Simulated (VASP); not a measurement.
# SiC (P6_3mc) in VASP: a series of runs

SiC is run at these levels: LDA; tasks: single point, relaxation of cell and atoms.

Program: VASP 6.6.1. These are calculated values, not measurements. Logs are shortened: lines on timing, memory, paths and dates and some standing lists are left out, and cuts for length are marked.

**1. The cell of the first run**

It takes space group P6_3mc (No. 186, hexagonal). Conventional cell: a = 3.059 Å, b = 3.059 Å, c = 15.012 Å, α = 90.00°, β = 90.00°, γ = 120.00°. Si (site symmetry 3m) has 4 C at 1.87 to 1.88 Å within 2.5 Å. Si (site symmetry 3m) has 4 C at 1.87 to 1.88 Å within 2.5 Å. Si (site symmetry 3m) has 4 C at 1.87 to 1.88 Å within 2.5 Å. Within 2.5 Å of C (site symmetry 3m) lie 4 Si at 1.87 to 1.88 Å. C (site symmetry 3m) has 4 Si at 1.87 to 1.88 Å within 2.5 Å. Within 2.5 Å of C (site symmetry 3m) lie 4 Si at 1.87 to 1.88 Å.

**2. Single point, LDA**

Contents of INCAR:

```
PREC = Accurate
ENCUT = 520
EDIFF = 1E-6
ISMEAR = 0
SIGMA = 0.02
LREAL = F
LASPH = T
NELM = 80
ALGO = Normal
ISIF = 2
LWAVE = F
LCHARG = F
NBANDS = 36
```

Contents of KPOINTS:

```
regular mesh
0
Gamma
  12 12 2
```

Contents of POSCAR:

```
SiC
1.0
    3.0592956013      0.0000000029      0.0000000000
   -1.5296478031      2.6494277070      0.0000000000
    0.0000000000      0.0000000000     15.0117117250
Si C
6 6
Direct
    0.3333333333      0.6666666667      0.8329904585
    0.6666666667      0.3333333333      0.3329904585
    0.6666666667      0.3333333333      0.6665017732
    0.3333333333      0.6666666667      0.1665017732
    0.0000000000      0.0000000000      0.4997210974
    0.0000000000      0.0000000000      0.9997210974
    0.0000000000      0.0000000000      0.8743700248
    0.0000000000      0.0000000000      0.3743700248
    0.3333333333      0.6666666667      0.7080047586
    0.6666666667      0.3333333333      0.2080047586
    0.6666666667      0.3333333333      0.5415128876
    0.3333333333      0.6666666667      0.0415128876
```

Potentials or basis: VASP PAW LDA potentials, release 64 (Si, C).

The run is started by

```console
> cat potpaw_LDA.64/Si/POTCAR potpaw_LDA.64/C/POTCAR > POTCAR
> mpirun -np 1 vasp_std > vasp.out
```

OUTCAR:

```text
PREC = Accurate
   ENCUT = 520
   EDIFF = 1E-6
   ISMEAR = 0
   LREAL = F
   LASPH = T
   NELM = 80
   ISIF = 2

 ion  position               nearest neighbor table
   1  0.333  0.667  0.833-   7 1.87   7 1.87   7 1.87   9 1.88   3 3.06   3 3.06   3 3.06   6 3.06
                             6 3.06   6 3.06
   2  0.667  0.333  0.333-   8 1.87   8 1.87   8 1.87  10 1.88   4 3.06   4 3.06   4 3.06   5 3.06
                             5 3.06   5 3.06
   3  0.667  0.333  0.667-   9 1.87   9 1.87   9 1.87  11 1.88   1 3.06   1 3.06   1 3.06   5 3.06
                             5 3.06   5 3.06
   4  0.333  0.667  0.167-  10 1.87  10 1.87  10 1.87  12 1.88   2 3.06   2 3.06   2 3.06   6 3.06
                             6 3.06   6 3.06
   5  0.000  0.000  0.500-  11 1.87  11 1.87  11 1.87   8 1.88   2 3.06   2 3.06   2 3.06   3 3.06
                             3 3.06   3 3.06
   6  0.000  0.000  1.000-  12 1.87  12 1.87  12 1.87   7 1.88   1 3.06   1 3.06   1 3.06   4 3.06
                             4 3.06   4 3.06
   7  0.000  0.000  0.874-   1 1.87   1 1.87   1 1.87   6 1.88
   8  0.000  0.000  0.374-   2 1.87   2 1.87   2 1.87   5 1.88
   9  0.333  0.667  0.708-   3 1.87   3 1.87   3 1.87   1 1.88
  10  0.667  0.333  0.208-   4 1.87   4 1.87   4 1.87   2 1.88
  11  0.667  0.333  0.542-   5 1.87   5 1.87   5 1.87   3 1.88
  12  0.333  0.667  0.042-   6 1.87   6 1.87   6 1.87   4 1.88

  LATTYP: Found a hexagonal cell.
 ALAT       =     3.0592956013
 C/A-ratio  =     4.9069176966

  Lattice vectors:

 A1 = (   3.0592956013,   0.0000000029,   0.0000000000)
 A2 = (  -1.5296478031,   2.6494277070,   0.0000000000)
 A3 = (   0.0000000000,   0.0000000000,  15.0117117250)

Analysis of symmetry for initial positions (statically):
=====================================================================
 Subroutine PRICEL returns:
 Original cell was already a primitive cell.

 Routine SETGRP: Setting up the symmetry group for a
 hexagonal supercell.

 Subroutine GETGRP returns: Found 12 space group operations
 (whereof  6 operations were pure point group operations)
 out of a pool of 24 trial point group operations.

The static configuration has the point symmetry C_3v.
 The point group associated with its full space group is C_6v.

Analysis of symmetry for dynamics (positions and initial velocities):
=====================================================================
 Subroutine PRICEL returns:
 Original cell was already a primitive cell.

 Routine SETGRP: Setting up the symmetry group for a
 hexagonal supercell.

 Subroutine GETGRP returns: Found 12 space group operations
[... 138 lines left out ...]
   EFERMI =   0.00;   METHOD = LEGACY
   ISMEAR =     0;   SIGMA  =   0.02  broadening in eV -4-tet -1-fermi 0-gaus
   EFERMI_NEDOS =   21; number of points for ismear=-14 and -15
   IALGO  =     38    algorithm
   IMIX   =      4    mixing-type and parameters
     AMIX     =   0.40;   BMIX     =  1.00
     AMIX_MAG =   1.60;   BMIX_MAG =  1.00
  volume/ion in A,a.u.               =      10.14        68.43
  Fermi-wavevector in a.u.,A,eV,Ry     =   1.200662  2.268922 19.614003  1.441589
  Thomas-Fermi vector in A             =   2.336492
   LORBIT       =      0    0 simple, 1 ext, 2 COOP (PROOUT), +10 PAW based schemes
   GGA     = CA    functional components
   LHFCALC =     F    Hartree Fock is set to
   AEXX    =    0.0000 exact exchange contribution
   IVDW    =     0    specifies the selected vdW correction
   LEPSILON=     F    determine dielectric tensor
   LRPA    =     F    only Hartree local field effects (RPA)
 non-spin polarized calculation
 Gauss-broadening in eV      SIGMA  =   0.02
  energy-cutoff  :      520.00
  volume of cell :      121.68
 maximum number of plane-waves:      3319
 NGX is ok and might be reduce to    24
   NGX = 11   NGY = 11   NGZ = 55

 number of electron      47.9999996 magnetization

 Free energy of the ion-electron system (eV)
  ---------------------------------------------------
  ext. energy  EPLUGINS =         0.00000000
  ---------------------------------------------------
  free energy    TOTEN  =       -99.86913853 eV

  energy without entropy =      -99.86913853  energy(sigma->0) =      -99.86913853

 E-fermi :   8.4558     XC(G=0): -11.6405

 val. band max:        8.3382584839   @ k =   0.0000   0.0000   0.0000
 cond. band min:      10.3039058627   @ k =   0.5000   0.0000   0.0000
 fundamental gap:      1.9656473788
 Fermi energy:         8.4557677457

 k-point     1 :       0.0000    0.0000    0.0000
  band No.  band energies     occupation
      1      -7.1887      2.00000
      2      -6.6566      2.00000
      3      -6.6210      2.00000
      4      -5.0885      2.00000
      5      -5.0603      2.00000
      6      -3.4949      2.00000
[... 925 lines left out ...]
     35      16.2452      0.00000
     36      16.2485      0.00000

 [... further k-points ...]

------------------------ aborting loop because EDIFF is reached ----------------------------------------

  FORCE on cell =-STRESS in cart. coord.  units (eV):
  Direction    XX          YY          ZZ          XY          YZ          ZX
  --------------------------------------------------------------------------------------
  -------------------------------------------------------------------------------------
  Total        0.2956741      0.2956741      0.2836774      0.0000000      0.0000000      0.0000000
  in kB        3.8933208      3.8933208      3.7353529      0.0000000      0.0000000      0.0000000
  external PRESSURE =       3.8406648 kB  Pullay stress =       0.0000000 kB

 VOLUME and BASIS-vectors are now :
 -----------------------------------------------------------------------------
  energy-cutoff  :      520.00
  volume of cell :      121.68
      direct lattice vectors                 reciprocal lattice vectors
     3.059295601  0.000000003  0.000000000     0.326872630  0.188720001  0.000000000
    -1.529647803  2.649427707  0.000000000    -0.000000000  0.377440002  0.000000000
     0.000000000  0.000000000 15.011711725     0.000000000  0.000000000  0.066614655

 POSITION                                       TOTAL-FORCE (eV/Angst)
 -----------------------------------------------------------------------------------
     -0.00000      1.76629     12.50461         0.000000      0.000000     -0.001293
      1.52965      0.88314      4.99876         0.000000      0.000000     -0.001293
      1.52965      0.88314     10.00533         0.000000     -0.000000     -0.000335
     -0.00000      1.76629      2.49948         0.000000      0.000000     -0.000335
      0.00000      0.00000      7.50167         0.000000      0.000000      0.001913
      0.00000      0.00000     15.00752        -0.000000      0.000000      0.001913
      0.00000      0.00000     13.12579        -0.000000     -0.000000      0.000310
      0.00000      0.00000      5.61993         0.000000     -0.000000      0.000310
     -0.00000      1.76629     10.62836         0.000000     -0.000000     -0.000414
      1.52965      0.88314      3.12251        -0.000000      0.000000     -0.000414
      1.52965      0.88314      8.12904         0.000000     -0.000000     -0.000182
     -0.00000      1.76629      0.62318        -0.000000      0.000000     -0.000182
 -----------------------------------------------------------------------------------
    total drift:                               -0.000000     -0.000000      0.000409

  FREE ENERGIE OF THE ION-ELECTRON SYSTEM (eV)
  ---------------------------------------------------
  free  energy   TOTEN  =       -99.8691385309 eV

  energy  without entropy=      -99.8691385309  energy(sigma->0) =      -99.86913853
```

OSZICAR:

```text
N       E                     dE             d eps       ncg     rms          rms(c)
DAV:   1     0.117523324388E+03    0.11752E+03   -0.21839E+04  2736   0.119E+03
DAV:   2    -0.999824395825E+02   -0.21751E+03   -0.20377E+03  3552   0.213E+02
DAV:   3    -0.112254349387E+03   -0.12272E+02   -0.12184E+02  3616   0.478E+01
DAV:   4    -0.112441951116E+03   -0.18760E+00   -0.18723E+00  3488   0.690E+00
DAV:   5    -0.112445960574E+03   -0.40095E-02   -0.40061E-02  3516   0.954E-01    0.227E+01
DAV:   6    -0.100384156447E+03    0.12062E+02   -0.35671E+01  3368   0.220E+01    0.105E+01
DAV:   7    -0.999905388627E+02    0.39362E+00   -0.35012E+00  3632   0.718E+00    0.411E+00
DAV:   8    -0.998872188831E+02    0.10332E+00   -0.23257E-01  3296   0.190E+00    0.144E+00
DAV:   9    -0.998689893405E+02    0.18230E-01   -0.33398E-02  3396   0.804E-01    0.177E-01
DAV:  10    -0.998691332816E+02   -0.14394E-03   -0.16480E-03  3348   0.189E-01    0.949E-02
DAV:  11    -0.998691489910E+02   -0.15709E-04   -0.57509E-05  3564   0.409E-02    0.274E-02
DAV:  12    -0.998691394928E+02    0.94981E-05   -0.19421E-05  3332   0.181E-02    0.125E-02
DAV:  13    -0.998691385309E+02    0.96197E-06   -0.40799E-06  3008   0.788E-03
   1 F= -.99869139E+02 E0= -.99869139E+02  d E =-.797480E-19
```

stdout:

```text
POSCAR found type information on POSCAR SiC
 POSCAR found :  2 types and      12 ions
 scaLAPACK will be used
 LDA part: xc-table for (Slater(with rela. corr.)+CA(PZ))
 , standard interpolation
 POSCAR, INCAR and KPOINTS ok, starting setup
 FFT: planning ... GRIDC
 FFT: planning ... GRID_SOFT
 FFT: planning ... GRID
 WAVECAR not read
 entering main loop
```

Run time: 2.8 min. Hardware: 1 thread of Intel Xeon 8259CL, shared host; peak memory 0.26 GiB.

What came out:

```
Free energy            : -99.8691 eV
Pressure               : 0.4 GPa
Band gap on the k mesh : 1.97 eV (least direct gap 3.07 eV)
```

Levels at points of the mesh, in eV from the valence-band top:
```
           k point  band 20  band 21  band 22  band 23  band 24  band 25  band 26  band 27  band 28  band 29
(0.00, 0.00, 0.00)    -0.30    -0.30    -0.04     0.00     0.00     5.31     5.48     5.90     6.41     6.58
(0.50, 0.00, 0.00)    -2.28    -1.83    -1.80    -1.69    -1.11     1.97     2.16     3.16     3.86     4.54
(0.00, 0.00, 0.50)    -0.64    -0.10    -0.10    -0.10    -0.10     5.38     5.38     6.12     6.12     6.90
(0.50, 0.00, 0.50)    -2.38    -1.73    -1.73    -1.32    -1.32     2.01     2.01     3.38     3.38     4.82
```

A k mesh can miss the band edges.

**3. Relaxation of cell and atoms, LDA**

This run uses another cell than the first one, of 10.31 Å³/atom.

Contents of INCAR:

```
SYSTEM = SiC
ALGO = Normal
EDIFF = 1E-6
EDIFFG = -0.005
ENCUT = 600
GGA = CA
IBRION = 2
ISIF = 3
ISMEAR = 0
LASPH = .True.
LCHARG = .False.
LREAL = .False.
LWAVE = .False.
NELM = 100
NSW = 100
PREC = Accurate
SIGMA = 0.02
```

Contents of KPOINTS:

```
k-points
0
Gamma
  12 12 2
  0 0 0
```

Contents of POSCAR:

```
SiC
1.0
    3.0766210100      0.0000000000      0.0000000000
   -1.5383105100      2.6644319500      0.0000000000
    0.0000000000      0.0000000000     15.0980843200
Si C
6 6
Direct
    0.3333333300      0.6666666700      0.8329861500
    0.6666666700      0.3333333300      0.3329861500
    0.6666666700      0.3333333300      0.6665006000
    0.3333333300      0.6666666700      0.1665006000
    0.0000000000      0.0000000000      0.4997294200
    0.0000000000      0.0000000000      0.9997294200
    0.0000000000      0.0000000000      0.8743664100
    0.0000000000      0.0000000000      0.3743664100
    0.3333333300      0.6666666700      0.7079967800
    0.6666666700      0.3333333300      0.2079967800
    0.6666666700      0.3333333300      0.5415216400
    0.3333333300      0.6666666700      0.0415216400
```

Potentials or basis: VASP PAW LDA potentials, release 64 (Si, C).

The run is started by

```console
> cat potpaw_LDA.64/Si/POTCAR potpaw_LDA.64/C/POTCAR > POTCAR
> mpirun -np 1 vasp_std > vasp.out
```

Wall time 8.7 min (1 thread of Intel Xeon 8259CL, shared host); peak memory 0.32 GiB.

Results (log left out):

| Property | Result |
| --- | --- |
| Free energy | -99.8846 eV |
| Relaxed volume | 10.15 Å³/atom |
| Relaxed cell | a = 3.060 Å, b = 3.060 Å, c = 15.017 Å, α = 90.00°, β = 90.00°, γ = 120.00° |
| Space group after relaxing (to 0.1 Å) | P6_3mc (No. 186) |
| Energy gained by relaxing | 1.9 meV/atom |
| Ionic steps | 3 |
| Pressure after relaxing | 0.0 GPa |
| Largest force after relaxing | 0.004 eV/Å |
| Band gap on the k mesh | 1.97 eV (least direct gap 3.07 eV) |

Forces on the atoms (eV/Å):
```
Si   0.000  0.000  0.002
Si   0.000  0.000  0.002
Si   0.000  0.000  0.001
Si   0.000  0.000  0.001
Si   0.000  0.000 -0.004
Si   0.000  0.000 -0.004
C    0.000  0.000  0.002
C    0.000  0.000  0.002
C    0.000  0.000 -0.001
C    0.000  0.000 -0.001
C    0.000  0.000  0.000
C    0.000  0.000  0.000
```

Step by step:
| step | energy change (eV) | largest force (eV/Å) | pressure (GPa) | volume (Å³) |
| --- | --- | --- | --- | --- |
| 1 | 0.0000 | 0.0032 | -3.57 | 123.77 |
| 2 | 0.0043 | 0.0131 | 4.11 | 119.69 |
| 3 | -0.0223 | 0.0044 | -0.01 | 121.80 |

Final structure:
```
Si C
1.0
     3.06028    0.00000    0.00000
    -1.53014    2.65028    0.00000
     0.00000    0.00000   15.01712
Si C
6 6
Direct
  0.33333 0.66667 0.83298
  0.66667 0.33333 0.33298
  0.66667 0.33333 0.66650
  0.33333 0.66667 0.16650
  0.00000 0.00000 0.49973
  0.00000 0.00000 0.99973
  0.00000 0.00000 0.87437
  0.00000 0.00000 0.37437
  0.33333 0.66667 0.70800
  0.66667 0.33333 0.20800
  0.66667 0.33333 0.54152
  0.33333 0.66667 0.04152
```

Levels at points of the mesh, in eV from the valence-band top:
```tsv
k point	band 22	band 23	band 24	band 25	band 26	band 27
(0.00, 0.00, 0.00)	-0.04	0.00	0.00	5.31	5.47	5.89
(0.50, 0.00, 0.00)	-1.80	-1.69	-1.11	1.97	2.16	3.16
(0.00, 0.00, 0.50)	-0.10	-0.10	-0.10	5.37	5.37	6.12
(0.50, 0.00, 0.50)	-1.73	-1.32	-1.32	2.01	2.01	3.38
```

A k mesh can miss the band edges.
